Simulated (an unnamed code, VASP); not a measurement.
**SiO2: VASP beside the unnamed code**

```xyz
9
Lattice="4.8649 0.0000 0.0000 -2.4325 4.2131 0.0000 0.0000 0.0000 5.3639" Properties=species:S:1:pos:R:3 pbc="T T T"
Si    2.2594   -0.0548    1.8116
Si   -1.1728    1.9772    3.5642
Si    1.3459    2.2758   -0.0119
O     1.3639    1.0425    1.0408
O     2.9887    0.5579    3.1535
O     2.7927    2.6249    4.7336
O     0.3321    1.8762    4.1432
O    -1.1444    2.9277    2.2422
O     0.9641    3.6364    0.7783
```

Change from the starting cell: mode 4 frozen in at -0.271 Å and mode 17 at +0.000 Å (largest displacements).

Alike in both runs: task single point; functional LDA; k mesh 6 × 6 × 4; occupations gaussian, width 0.05 eV; no spin polarisation.

```csv
,VASP,unnamed code
version,VASP 6.6.1,unnamed code
potentials or method,"VASP PAW LDA potentials, release 64 (Si, O)","scalar-relativistic, plane waves, PAW"
plane-wave cutoff (eV),600,520
valence electrons in the cell,48,48
```

|  | VASP | unnamed code | unnamed code less VASP |
| --- | --- | --- | --- |
| gap on the k mesh at the Fermi level (eV) | 5.51 | 5.51 | +0.003 |
| least direct gap on the mesh (eV) | 5.72 | 5.72 | +0.001 |
| pressure (GPa) | -3.2 | -3.4 | -0.28 |
| traceless stress, the component that is largest in VASP (GPa) | -3.13 | -3.12 | +0.010 |
| rms of the force components (eV/Å) | 0.227 | 0.233 | +0.0057 |

The unnamed code warns that its potentials were made for another functional, while VASP's fit it. LDA's correlation is that of Perdew and Zunger in VASP and of Perdew and Wang (1992) in the unnamed code. Atom by atom the forces differ by 0.011 eV/Å (rms over components).

Run times:

- unnamed code: 34 s of wall time on 2 threads of an Arm Neoverse N1, started by `dft run input.yaml --threads 2 --pin off --max-ram 4096MiB --backend cpu --events-out ev --progress --plain --runs-dir out`.

Each run was timed once on a host shared with other jobs, which can slow it. A time includes anything else that the run computed. The unnamed code was a development build. These times show the scale of the cost.
